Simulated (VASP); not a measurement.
# MgTi6O16 (a cell with a defect) in VASP: notebook

Runs on MgTi6O16 (a cell with a defect). Level: PBE. Tasks: single point.

Program: VASP 6.6.1. These are calculated values, not measurements. Logs are shortened: lines on timing, memory, paths and dates and some standing lists are left out, and cuts for length are marked.

### Step 1. The cell of the first run

The cell holds a defect, 23 atoms: a = 6.567 Å, b = 6.567 Å, c = 5.927 Å, α = 90.00°, β = 90.00°, γ = 90.00°.

### Step 2. Single point, PBE

Input file INCAR:

```
SYSTEM = MgTi6O16
  ALGO = Normal
  EDIFF = 1E-6
  ENCUT = 520
  GGA = PE
  GGA_COMPAT = .False.
  ISIF = 2
  ISMEAR = -1
  LASPH = .True.
  LCHARG = .True.
  LELF = .True.
  LREAL = .False.
  LVHAR = .True.
  LWAVE = .False.
  NBANDS = 102
  NELECT = 174.0
  NELM = 120
  PREC = Accurate
  SIGMA = 0.01
```

Input file KPOINTS:

```
Automatic mesh
0
Gamma
  1 1 1
  0.25 0.25 0.25
```

Input file POSCAR:

```
MgTi6O16
1.0
    4.6435389800      4.6435389800      0.0000000000
   -4.6435389800      4.6435389800      0.0000000000
    0.0000000000      0.0000000000      5.9273749100
Ti O Mg
6 16 1
Direct
   -0.0243344562      0.5030658132     -0.0145662714
    0.4996379644     -0.0205239644     -0.0080018812
    0.0009358566     -0.0241385088      0.2417463648
    0.0296259149      0.5033101147      0.4994745493
    0.5017467270     -0.0202652586      0.4979019695
   -0.0002825197      0.0288906017      0.7427590902
    0.1928549045      0.5231593775      0.2488136679
    0.7123251327     -0.0339057761      0.2443266380
    0.0013011305      0.1946674770      0.0102878488
    0.5021650894      0.7196498415     -0.0182787727
    0.0009667650      0.8125578900     -0.0297199365
    0.5028103981      0.2663185929      0.1200791526
    0.2918562825     -0.0333387137      0.2456258505
    0.8145336290      0.5212447868      0.2420104911
    0.1904588863      0.4894554646      0.7445674979
    0.6971894942      0.0378376431      0.7450947398
    0.0026242124      0.1952155305      0.4809368373
    0.5032162378      0.7199922310      0.5081744008
    0.0018846952      0.8146003894      0.5170754822
    0.5030925534      0.2661254142      0.3691232798
    0.3064616839      0.0369370079      0.7451606283
    0.8127362269      0.4905694330      0.7451490094
    0.5041230042      0.5463035203      0.2451309655
```

Potentials or basis: VASP PAW PBE potentials, release 64 (Ti_sv, O, Mg).

Started as:

```bash
cat potpaw_PBE.64/Ti_sv/POTCAR potpaw_PBE.64/O/POTCAR potpaw_PBE.64/Mg/POTCAR > POTCAR
mpirun -np 1 vasp_std > vasp.out
```

OUTCAR:

```text
SYSTEM = MgTi6O16
   EDIFF = 1E-6
   ENCUT = 520
   GGA = PE
   ISIF = 2
   ISMEAR = -1
   LASPH = .True.
   LREAL = .False.
   NELECT = 174.0
   NELM = 120
   PREC = Accurate

 ion  position               nearest neighbor table
   1  0.976  0.503  0.985-  22 1.78  14 1.86  15 2.01   9 2.04  11 2.04   7 2.12   4 2.90
   2  0.500  0.979  0.992-  10 1.71  21 1.97  16 1.99  12 2.03  13 2.03   8 2.05  23 3.22
   3  0.001  0.976  0.242-   8 1.90  13 1.91  11 1.93  19 1.95   9 1.99  17 2.02
   4  0.030  0.503  0.499-  15 1.80   7 1.84  17 2.03  22 2.04  19 2.05  14 2.08   1 2.90
   5  0.502  0.980  0.498-  18 1.71  21 1.98  16 1.98  20 2.03  13 2.04   8 2.04  23 3.22
   6  1.000  0.029  0.743-  17 1.90   9 1.92  19 1.94  11 1.96  16 1.99  21 2.02
   7  0.193  0.523  0.249-   4 1.84  23 2.05   1 2.12
   8  0.712  0.966  0.244-   3 1.90   5 2.04   2 2.05
   9  0.001  0.195  0.010-   6 1.92   3 1.99   1 2.04
  10  0.502  0.720  0.982-   2 1.71  23 1.93
  11  0.001  0.813  0.970-   3 1.93   6 1.96   1 2.04
  12  0.503  0.266  0.120-  20 1.48  23 1.98   2 2.03
  13  0.292  0.967  0.246-   3 1.91   2 2.03   5 2.04
  14  0.815  0.521  0.242-   1 1.86  23 2.05   4 2.08
  15  0.190  0.489  0.745-   4 1.80   1 2.01
  16  0.697  0.038  0.745-   5 1.98   6 1.99   2 1.99
  17  0.003  0.195  0.481-   6 1.90   3 2.02   4 2.03
  18  0.503  0.720  0.508-   5 1.71  23 1.93
  19  0.002  0.815  0.517-   6 1.94   3 1.95   4 2.05
  20  0.503  0.266  0.369-  12 1.48  23 1.98   5 2.03
  21  0.306  0.037  0.745-   2 1.97   5 1.98   6 2.02
  22  0.813  0.491  0.745-   1 1.78   4 2.04
  23  0.504  0.546  0.245-  18 1.93  10 1.93  20 1.98  12 1.98  14 2.05   7 2.05   2 3.22   5 3.22

  LATTYP: Found a simple tetragonal cell.
 ALAT       =     6.5669558029
 C/A-ratio  =     0.9026061828

  Lattice vectors:

 A1 = (   4.6435389800,   4.6435389800,   0.0000000000)
 A2 = (  -4.6435389800,   4.6435389800,   0.0000000000)
 A3 = (   0.0000000000,   0.0000000000,   5.9273749100)

Analysis of symmetry for initial positions (statically):
=====================================================================
 Subroutine PRICEL returns:
 Original cell was already a primitive cell.

 Routine SETGRP: Setting up the symmetry group for a
 simple tetragonal supercell.

 Subroutine GETGRP returns: Found  1 space group operations
 (whereof  1 operations were pure point group operations)
 out of a pool of 16 trial point group operations.

The static configuration has the point symmetry C_1 .

Analysis of symmetry for dynamics (positions and initial velocities):
=====================================================================
 Subroutine PRICEL returns:
 Original cell was already a primitive cell.

 Routine SETGRP: Setting up the symmetry group for a
 simple tetragonal supercell.

 Subroutine GETGRP returns: Found  1 space group operations
 (whereof  1 operations were pure point group operations)
 out of a pool of 16 trial point group operations.

The dynamic configuration has the point symmetry C_1 .

 Subroutine INISYM returns: Found  1 space group operations
 (whereof  1 operations are pure point group operations),
 and found     1 'primitive' translations

----------------------------------------------------------------------------------------

                                     Primitive cell

  volume of cell :     255.6175

  direct lattice vectors                    reciprocal lattice vectors
     4.643538980  4.643538980  0.000000000     0.107676495  0.107676495  0.000000000
    -4.643538980  4.643538980  0.000000000    -0.107676495  0.107676495  0.000000000
     0.000000000  0.000000000  5.927374910     0.000000000  0.000000000  0.168708748

  length of vectors
     6.566955803  6.566955803  5.927374910     0.152277559  0.152277559  0.168708748

  position of ions in fractional coordinates (direct lattice)
     0.975665544  0.503065813  0.985433729
     0.499637964  0.979476036  0.991998119
     0.000935857  0.975861491  0.241746365
     0.029625915  0.503310115  0.499474549
     0.501746727  0.979734741  0.497901969
     0.999717480  0.028890602  0.742759090
[... 15 lines left out ...]
     0.812736227  0.490569433  0.745149009
     0.504123004  0.546303520  0.245130966

  ion indices of the primitive-cell ions
   primitive index   ion index
                 1           1
                 2           2
                 3           3
                 4           4
                 5           5
                 6           6
[... 15 lines left out ...]
                22          22
                23          23

----------------------------------------------------------------------------------------

 KPOINTS: Automatic mesh

Automatic generation of k-mesh.
 Grid dimensions read from file:
 generate k-points for:    1    1    1

 Generating k-lattice:

  Cartesian coordinates                     Fractional coordinates (reciprocal lattice)
     0.107676495  0.107676495  0.000000000     1.000000000  0.000000000  0.000000000
    -0.107676495  0.107676495  0.000000000     0.000000000  1.000000000  0.000000000
     0.000000000  0.000000000  0.168708748     0.000000000  0.000000000  1.000000000

  Length of vectors
     0.152277559  0.152277559  0.168708748

  Shift w.r.t. Gamma in fractional coordinates (k-lattice)
     0.250000000  0.250000000  0.250000000

 Subroutine IBZKPT returns following result:
 ===========================================

 Found      4 irreducible k-points:

 Following reciprocal coordinates:
            Coordinates               Weight
  0.250000  0.250000  0.250000      2.000000
 -0.250000  0.250000  0.250000      2.000000
 -0.250000 -0.250000  0.250000      2.000000
  0.250000 -0.250000  0.250000      2.000000
   k-points           NKPTS =      4   k-points in BZ     NKDIM =      4   number of bands    NBANDS=    102
   number of dos      NEDOS =    301   number of ions     NIONS =     23
   total plane-waves  NPLWV = 120000
   dimension x,y,z NGX =    50 NGY =   50 NGZ =   48
   dimension x,y,z NGXF=   100 NGYF=  100 NGZF=   96
   ions per type =               6  16   1
   NGX,Y,Z   is equivalent  to a cutoff of  12.66, 12.66, 13.46 a.u.
   NGXF,Y,Z  is equivalent  to a cutoff of  25.32, 25.32, 26.93 a.u.
 SYSTEM =  MgTi6O16
   PREC   = accura    normal or accurate (medium, high low for compatibility)
   ISTART =      0    job   : 0-new  1-cont  2-samecut
   ICHARG =      2    charge: 1-file 2-atom 10-const
   ISPIN  =      1    spin polarized calculation?
   LNONCOLLINEAR =      F non collinear calculations
   LSORBIT =      F    spin-orbit coupling
   LASPH  =      T    aspherical Exc in radial PAW
   ENCUT  =  520.0 eV  38.22 Ry    6.18 a.u.  12.21 12.21 11.02*2*pi/ulx,y,z
   NELM   =    120;   NELMIN=  2; NELMDL= -5     # of ELM steps
   EDIFF  = 0.1E-05   stopping-criterion for ELM
   LREAL  =      F    real-space projection
   EDIFFG = 0.1E-04   stopping-criterion for IOM
   NSW    =      0    number of steps for IOM
   IBRION =     -1    ionic relax: 0-MD 1-quasi-New 2-CG
   NFREE  =      0    steps in history (QN), initial steepest desc. (CG)
   ISIF   =      2    stress and relaxation
   ISYM   =      2    0-nonsym 1-usesym 2-fastsym
   POTIM  = 0.5000    time-step for ionic-motion
   TEBEG  =    0.0;   TEEND  =   0.0 temperature during run
   PSTRESS=    0.0 pullay stress
   NELECT =     174.0000    total number of electrons
   NUPDOWN=      -1.0000    fix difference up-down
   EMIN   =  10.00;   EMAX   =-10.00  energy-range for DOS
   EFERMI =   0.00;   METHOD = LEGACY
   ISMEAR =    -1;   SIGMA  =   0.01  broadening in eV -4-tet -1-fermi 0-gaus
   EFERMI_NEDOS =   21; number of points for ismear=-14 and -15
   IALGO  =     38    algorithm
   IMIX   =      4    mixing-type and parameters
     AMIX     =   0.40;   BMIX     =  1.00
     AMIX_MAG =   1.60;   BMIX_MAG =  1.00
  volume/ion in A,a.u.               =      11.11        75.00
  Fermi-wavevector in a.u.,A,eV,Ry     =   1.440106  2.721405 28.217185  2.073905
  Thomas-Fermi vector in A             =   2.558887
   LORBIT       =      0    0 simple, 1 ext, 2 COOP (PROOUT), +10 PAW based schemes
   GGA     = PE    functional components
   LHFCALC =     F    Hartree Fock is set to
   AEXX    =    0.0000 exact exchange contribution
   IVDW    =     0    specifies the selected vdW correction
   LEPSILON=     F    determine dielectric tensor
   LRPA    =     F    only Hartree local field effects (RPA)
 non-spin polarized calculation
  energy-cutoff  :      520.00
  volume of cell :      255.62
 maximum number of plane-waves:      6869
 NGX is ok and might be reduce to    50
   NGX = 25   NGY = 25   NGZ = 23

 number of electron     173.9999997 magnetization

 Free energy of the ion-electron system (eV)
  ---------------------------------------------------
  ext. energy  EPLUGINS =         0.00000000
  ---------------------------------------------------
  free energy    TOTEN  =      -168.71054712 eV

  energy without entropy =     -168.71054712  energy(sigma->0) =     -168.71054712

 E-fermi :   4.2420     XC(G=0): -10.8845

 val. band max:        3.8234003217   @ k =   0.2500   0.2500   0.2500
 cond. band min:       5.6506531051   @ k =  -0.2500   0.2500   0.2500
 fundamental gap:      1.8272527834
 Fermi energy:         4.2419740918

 k-point     1 :       0.2500    0.2500    0.2500
  band No.  band energies     occupation
      1     -53.7742      2.00000
      2     -53.5815      2.00000
      3     -52.9054      2.00000
      4     -52.8774      2.00000
      5     -52.8716      2.00000
      6     -52.8379      2.00000
[... 91 lines left out ...]
     98       6.9983      0.00000
     99       7.2224      0.00000

 k-point     2 :      -0.2500    0.2500    0.2500
  band No.  band energies     occupation
      1     -53.7742      2.00000
      2     -53.5815      2.00000
      3     -52.9054      2.00000
      4     -52.8774      2.00000
      5     -52.8716      2.00000
      6     -52.8379      2.00000
[... 91 lines left out ...]
     98       7.0080      0.00000
     99       7.2104      0.00000

 k-point     3 :      -0.2500   -0.2500    0.2500
  band No.  band energies     occupation
      1     -53.7742      2.00000
      2     -53.5815      2.00000
      3     -52.9054      2.00000
      4     -52.8774      2.00000
      5     -52.8716      2.00000
      6     -52.8379      2.00000
[... 91 lines left out ...]
     98       7.0125      0.00000
     99       7.2146      0.00000

 k-point     4 :       0.2500   -0.2500    0.2500
  band No.  band energies     occupation
      1     -53.7742      2.00000
      2     -53.5815      2.00000
      3     -52.9054      2.00000
      4     -52.8774      2.00000
      5     -52.8716      2.00000
      6     -52.8379      2.00000
[... 91 lines left out ...]
     98       7.0049      0.00000
     99       7.2241      0.00000
 [bands above 99 left out]

------------------------ aborting loop because EDIFF is reached ----------------------------------------

  FORCE on cell =-STRESS in cart. coord.  units (eV):
  Direction    XX          YY          ZZ          XY          YZ          ZX
  --------------------------------------------------------------------------------------
  -------------------------------------------------------------------------------------
  Total       49.7044175     49.7656755     42.3761033     -3.8711623     -0.1834724     -0.0244247
  in kB      311.5408399    311.9247972    265.6079173    -24.2639428     -1.1499813     -0.1530912
  external PRESSURE =     296.3578515 kB  Pullay stress =       0.0000000 kB

 VOLUME and BASIS-vectors are now :
 -----------------------------------------------------------------------------
  energy-cutoff  :      520.00
  volume of cell :      255.62
      direct lattice vectors                 reciprocal lattice vectors
     4.643538980  4.643538980  0.000000000     0.107676495  0.107676495  0.000000000
    -4.643538980  4.643538980  0.000000000    -0.107676495  0.107676495  0.000000000
     0.000000000  0.000000000  5.927374910     0.000000000  0.000000000  0.168708748

 POSITION                                       TOTAL-FORCE (eV/Angst)
 -----------------------------------------------------------------------------------
      2.19454      6.86655      5.84104         0.022100      0.054547      0.078087
     -2.22815      6.86832      5.87994        -0.096583      0.110650      0.006220
     -4.52711      4.53580      1.43292        -0.011224      0.013146      0.059619
     -2.19957      2.47471      2.96057        -0.098283     -0.036543     -0.046712
     -2.21956      6.87932      2.95125        -0.116446      0.103026      0.005548
      4.50807      4.77638      4.40261         0.014568      0.026985      0.006641
[... 15 lines left out ...]
      1.49599      6.05195      4.41678        -0.043154     -0.092798     -0.049909
     -0.19587      4.87770      1.45298         0.013336     -0.012568     -0.003206
 -----------------------------------------------------------------------------------
    total drift:                                0.000982      0.000905      0.000179

  FREE ENERGIE OF THE ION-ELECTRON SYSTEM (eV)
  ---------------------------------------------------
  free  energy   TOTEN  =      -168.7105471240 eV

  energy  without entropy=     -168.7105471240  energy(sigma->0) =     -168.71054712
```

Wall time 4.7 min (1 thread of Intel Xeon 8481C, shared host); peak memory 0.37 GiB.

What came out:

* Free energy: -168.7105 eV
* Largest force: 0.213 eV/Å

Forces in eV/Å, atoms in the order of the input:
```
Ti   0.022  0.055  0.078
Ti  -0.097  0.111  0.006
Ti  -0.011  0.013  0.060
Ti  -0.098 -0.037 -0.047
Ti  -0.116  0.103  0.006
Ti   0.015  0.027  0.007
O    0.060  0.036 -0.045
O   -0.019 -0.021  0.018
O    0.011 -0.008 -0.067
O    0.115 -0.108  0.013
O    0.000  0.039  0.034
O   -0.043 -0.018 -0.192
O    0.013  0.000 -0.048
O   -0.062 -0.024  0.033
O    0.065  0.075  0.047
O    0.001 -0.006  0.005
O   -0.025  0.044 -0.091
O    0.117 -0.126 -0.002
O    0.093 -0.067  0.061
O    0.008  0.038  0.210
O   -0.018 -0.019 -0.030
O   -0.043 -0.093 -0.050
Mg   0.013 -0.013 -0.003
```

Caveat: the cell carries a net charge on a neutralising background, which shifts energy and pressure; the cell is charged against a uniform background, so pressure and absolute levels hang on convention.

### Step 3. Single point, PBE

Input file INCAR:

```
SYSTEM = MgTi6O16
ALGO = Normal ; EDIFF = 1E-6
ENCUT = 520 ; GGA = PE
GGA_COMPAT = .FALSE. ; ISIF = 2
ISMEAR = -1 ; LASPH = .TRUE.
LCHARG = .FALSE. ; LREAL = .FALSE.
LWAVE = .FALSE. ; NBANDS = 102
NELECT = 174.0 ; NELM = 120
PREC = Accurate ; SIGMA = 0.01
```

KPOINTS is that of step 2.

Input file POSCAR:

```
MgTi6O16
1.0
    4.6435389800      4.6435389800      0.0000000000
   -4.6435389800      4.6435389800      0.0000000000
    0.0000000000      0.0000000000      5.9273749100
Ti O Mg
6 16 1
Direct
    0.0233913187      0.5059418065      0.0183192394
    0.4999205369     -0.0111941561     -0.0071928975
   -0.0003856972     -0.0203166164      0.2584619706
   -0.0253837645      0.5037856924      0.5044906127
    0.5016575741     -0.0144238048      0.4851059775
    0.0031295096      0.0298011927      0.7594657109
    0.1868249634      0.5144793681      0.2561170878
    0.7084452212     -0.0292294305      0.2506387773
   -0.0010830102      0.1952777836      0.0220014765
    0.4924576944      0.7223668229     -0.0259868833
    0.0026495955      0.8120103043     -0.0159267806
    0.5031510471      0.2775608228      0.0776912220
    0.2931778986     -0.0257430810      0.2526513039
    0.8165148427      0.5189965047      0.2556555006
    0.1883542927      0.4858681083      0.7570585745
    0.6991062235      0.0351531452      0.7547919725
   -0.0017036575      0.1929351738      0.4902261193
    0.4978790982      0.7252841022      0.5432050526
   -0.0013720139      0.8118062573      0.5239219802
    0.5009362493      0.2803863617      0.4599064580
    0.2989484973      0.0379281838      0.7532579038
    0.8036969251      0.4853472771      0.7523558182
    0.4959946519      0.4900033164      0.7499520559
```

Potentials or basis: VASP PAW PBE potentials, release 64 (Ti_sv, O, Mg).

Started as:

```bash
cat potpaw_PBE.64/Ti_sv/POTCAR potpaw_PBE.64/O/POTCAR potpaw_PBE.64/Mg/POTCAR > POTCAR
mpirun -np 1 vasp_std > vasp.out
```

It took 5.1 min on 1 thread of Intel Xeon 8481C, shared host; peak memory 0.37 GiB.

The run converged. Its results:

```
Free energy   : -166.4416 eV
Largest force : 0.156 eV/Å
```

Forces on the atoms (eV/Å):
```
Ti   0.038 -0.071 -0.025
Ti  -0.025  0.076  0.067
Ti   0.059  0.076 -0.035
Ti   0.058  0.016 -0.044
Ti   0.008 -0.041  0.034
Ti  -0.023 -0.070 -0.086
O    0.026  0.054  0.114
O   -0.058 -0.080 -0.001
O    0.024  0.015  0.000
O    0.118 -0.032 -0.058
O   -0.045  0.009  0.096
O   -0.056 -0.023 -0.129
O   -0.060 -0.054  0.013
O   -0.089 -0.122 -0.038
O    0.094  0.051 -0.015
O    0.029  0.033 -0.018
O   -0.093  0.058 -0.060
O    0.031 -0.019  0.037
O    0.048 -0.015  0.101
O   -0.063  0.119 -0.009
O   -0.007  0.017 -0.030
O   -0.024  0.020  0.043
Mg   0.010 -0.017  0.045
```

Levels at points of the mesh, in eV from the Fermi level:
```csv
k point,band 84,band 85,band 86,band 87,band 88,band 89,band 90,band 91
"(0.25, 0.25, 0.25)",-0.44,-0.27,-0.22,-0.11,0.11,2.12,2.25,2.32
```

Caveat: the cell carries a net charge on a neutralising background, which shifts energy and pressure; the cell is charged against a uniform background, so pressure and absolute levels hang on convention.
